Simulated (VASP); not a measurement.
Wanted: the native input for a VASP 6.6.1 run.

| Property | Result |
| --- | --- |
| Task | single point |
| Functional | LDA |
| Potentials or basis | VASP PAW LDA potentials, release 64 (B, N) |
| Cutoff | 600 eV |
| k mesh | 10 × 10 × 10 |
| Occupations | gaussian, width 0.01 eV |
| Spin | no spin polarisation |
| Dipole correction | no |
| Further INCAR settings | ALGO = Normal; EDIFF = 1e-06; NBANDS = 11 |

The structure of BN lies in POSCAR:

```
BN
1.0
    0.0000000000      1.7720054277      1.7981626230
    1.7720054277      0.0000000000      1.7981626230
    1.7720054277      1.7720054277      0.0000000000
B N
1 1
Direct
    0.0000000000      0.0000000000      0.0000000000
    0.2500000000      0.2500000000      0.2500000000
```

These files were run (other wordings do the same):

INCAR

```
PREC = Accurate ; ENCUT = 600
EDIFF = 1E-6 ; ISMEAR = 0
SIGMA = 0.01 ; LREAL = F
LASPH = T ; NELM = 120
ALGO = Normal ; ISIF = 2
LWAVE = F ; LCHARG = F
NBANDS = 11 ; GGA_COMPAT = F
```

KPOINTS

```
regular mesh
0
Gamma
  10 10 10
```

Potentials or basis: VASP PAW LDA potentials, release 64 (B, N).

Launch:

```sh
$ cat potpaw_LDA.64/B/POTCAR potpaw_LDA.64/N/POTCAR > POTCAR
$ mpirun -np 1 vasp_std > vasp.out
```

It gave:

| Quantity | Value |
| --- | --- |
| Pressure | 7.5 GPa |
| Band gap on the k mesh | 4.26 eV (least direct gap 8.81 eV) |

Caveat: the stress differs along the axes, from 1 to 11 GPa.

Run time: 13 s on 1 thread of Intel Xeon 8481C, on a shared host, peak memory 0.12 GiB.
